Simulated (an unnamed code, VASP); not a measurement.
One calculation of Bi, two programs

File INCAR:

```
SYSTEM = Bi
  PREC = Accurate
  ENCUT = 500
  EDIFF = 1E-7
  ISMEAR = -1
  SIGMA = 0.1
  LREAL = .False.
  LASPH = .True.
  NELM = 120
  ALGO = Normal
  ISIF = 3
  LWAVE = .False.
  LCHARG = .False.
  GGA = B5
  ALDAX = 1.0
  AGGAX = 1.0
  AGGAC = 1.0
  ALDAC = 0.0
  IBRION = 2
  NSW = 80
  EDIFFG = -0.01
  GGA_COMPAT = .False.
  NELMIN = 4
```

Contents of KPOINTS:

```
regular mesh
0
Gamma
  8 8 8
  0 0 0
```

File POSCAR:

```
Bi
1.0
    0.0000000000      3.5033007048      3.5033007048
    3.5033007048      0.0000000000      3.5033007048
    3.5033007048      3.5033007048      0.0000000000
Bi
2
Direct
    0.1250000000      0.1250000000      0.1250000000
    0.8750000000      0.8750000000      0.8750000000
```

Input for the unnamed code:

```yaml
crystal:
  lattice:
    - [0.0, 3.5033007048, 3.5033007048]
    - [3.5033007048, 0.0, 3.5033007048]
    - [3.5033007048, 3.5033007048, 0.0]
  atoms:
    - { symbol: Bi, position: [0.125, 0.125, 0.125] }
    - { symbol: Bi, position: [0.875, 0.875, 0.875] }
hamiltonian:
  xc: blyp
  pseudopotentials:
    kind: paw
    paw:
      Bi: "pseudopotentials/Bi.paw"
basis:
  ecutwfc: 420
  fft_grid_basis: typed
kpoints:
  mp_grid: { grid: [8, 8, 8], shift: [0, 0, 0] }
magnetization:
  spin_polarized: false
scf:
  occupations: { method: fermi_dirac, width: 0.1 }
relax:
  max_steps: 60
  f_tol: 0.01
  cell: {}
```

Alike in both runs: task relaxation of cell and atoms; functional BLYP; k mesh 8 × 8 × 8; occupations fermi-dirac, width 0.1 eV; no spin polarisation.

|  | VASP | unnamed code |
| --- | --- | --- |
| version | VASP 6.6.1 | unnamed code |
| potentials or method | VASP PAW PBE potentials, release 64 (Bi_d) | plane waves (420 eV) with PAW, scalar-relativistic |
| plane-wave cutoff (eV) | 500 | 420 |
| valence electrons in the cell | 30 | 30 |

The unnamed code gave:

* relaxed volume (Å³/atom): 51.53
* relaxed length of the cell vector where the two differ most in proportion (Å): 5.263

Question: Which values does VASP return?

Answer: Relaxed volume (Å³/atom): 51.77; relaxed length of the cell vector where the two differ most in proportion (Å): 5.271.

VASP's potentials were made for PBE, not for BLYP.

Neither program's run includes spin-orbit coupling. Noted on VASP's run: the volume moved by over 15 %.

How long it took:

- unnamed code: 7.2 s of wall time on 2 threads of an Arm Neoverse V1, started by `dft run input.yaml --threads 2 --pin off --max-ram 5120MiB --backend cpu --events-out ev --progress --plain --runs-dir out`.

Each run was timed once on a host shared with other jobs, which can slow it. The unnamed code's time covers its whole relaxation, of 5 steps. The unnamed code was a development build.
